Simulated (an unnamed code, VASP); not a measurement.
# Two plane-wave programs on MgZn2TeSe2

```xyz
6
Lattice="5.2827 0.0000 0.0000 0.0000 5.2827 0.0000 0.0000 0.0000 5.5920" Properties=species:S:1:pos:R:3 pbc="T T T"
Mg    0.0000    0.0000    2.7960
Zn    0.0000    2.6413    0.0000
Zn    2.6413    0.0000    0.0000
Te    0.0000    0.0000    0.0000
Se    2.6413    2.6413    1.3922
Se    2.6413    2.6413    4.1998
```

Change from the starting cell: species swapped into the YCr2Si2C type (P4/mmm, No. 123).

Alike in both runs: functional PBE; k mesh 4 × 4 × 4; occupations gaussian, width 0.1 eV; no spin polarisation.

The unnamed code relaxed the structure, and its values are those at the end. VASP's run is a single point on that final structure, the one shown.

```csv
,VASP,unnamed code
version,VASP 6.6.1,unnamed code
potentials or method,"VASP PAW PBE potentials, release 64 (Mg, Zn, Te, Se)","scalar-relativistic, plane waves, PAW"
plane-wave cutoff (eV),520,420
valence electrons in the cell,44,82
```

|  | VASP | unnamed code | unnamed code less VASP |
| --- | --- | --- | --- |
| gap on the k mesh at the Fermi level (eV) | none | none | - |
| pressure (GPa) | 0.1 | 0.1 | -0.06 |
| rms of the force components (eV/Å) | 0.004 | 0.005 | +0.0019 |

A gap of «none» marks a metal or a gap that the smearing closes. VASP's potentials hold 44 valence electrons a cell and the unnamed code's 82, so a difference there can come from the potentials and not from the codes.

Spin-orbit coupling is off throughout.

How long it took:

|  | unnamed code | VASP |
| --- | --- | --- |
| wall time | 103 s | not given |
| run on | 1 thread | 1 core |
| processor | Intel Xeon Platinum 8375C (Ice Lake) | Intel Xeon Platinum 8488C (Sapphire Rapids) |
| launch command | `dft run input.yaml --threads 1 --pin off --max-ram 2560MiB --backend cpu --events-out ev --progress --plain --runs-dir out` | `mpirun -np 1 vasp_std > vasp.out` |

Each time is that of a single run on a host shared with other jobs, which can slow it. The unnamed code's time covers its whole relaxation, of 9 steps. The unnamed code was a development build. These times show the scale of the cost.
